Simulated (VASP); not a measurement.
## TiAl3: single point with r2SCAN

Crystal: TiAl3.

```
Ti Al
1.0
     2.83968    0.00000    0.00000
     0.00000    4.68126    0.00000
     0.00000    0.00000    4.90074
Ti Al
1 3
Cartesian
  0.0000 2.3406 0.8131
  1.4198 2.3406 3.2701
  1.4198 0.0000 1.6217
  0.0000 0.0000 4.0965
```

```
Program                : VASP 6.6.1
Task                   : single point
Functional             : r2SCAN
Potentials or basis    : VASP PAW PBE potentials, release 64 (Ti_sv, Al)
Cutoff                 : 520 eV
k mesh                 : 14 × 10 × 10
Occupations            : gaussian, width 0.02 eV
Spin                   : no spin polarisation
Dipole correction      : no
Further INCAR settings : ALGO = Normal; EDIFF = 1e-06; NBANDS = 18
```

```json
{
 "Pressure": "-2.3 GPa",
 "Largest force": "0.043 eV/Å",
 "Band gap on the k mesh": "zero (an odd number of electrons rules out a gap without spin polarisation)"
}
```

Forces on the atoms (eV/Å):
```
Ti   0.000  0.000 -0.017
Al   0.000  0.000 -0.019
Al   0.000  0.000  0.043
Al   0.000  0.000 -0.007
```

Stress tensor (GPa, compression positive):
```
-3.92  0.00  0.00
 0.00 -1.60  0.00
 0.00  0.00 -1.31
```

Levels at points of the mesh, in eV from the Fermi level:
```tsv
k point	band 9	band 10	band 11	band 12	band 13	band 14
(0.00, 0.00, 0.00)	-2.78	-0.81	-0.41	2.58	2.63	2.85
(0.50, 0.00, 0.00)	-1.84	0.42	0.65	0.71	1.37	1.63
(0.00, 0.50, 0.00)	-2.20	-1.66	-0.14	2.47	2.59	2.89
(0.50, 0.50, 0.00)	-1.74	-0.50	-0.27	0.87	1.16	1.39
(0.00, 0.00, 0.50)	-2.18	-1.27	-0.31	2.44	2.46	2.65
(0.50, 0.00, 0.50)	-1.36	-0.20	-0.06	0.63	1.21	2.13
(0.00, 0.50, 0.50)	-0.19	0.00	0.86	2.50	2.50	3.91
(0.50, 0.50, 0.50)	-3.06	-2.92	-1.00	-0.21	1.13	2.27
```

Wall time 8.4 min on 1 thread of Intel(R) Xeon(R) 6975P-C (Granite Rapids), on a shared host, peak memory 0.42 GiB.

Caveat: the PAW data sets were made with another functional, which shifts forces and pressure a little.
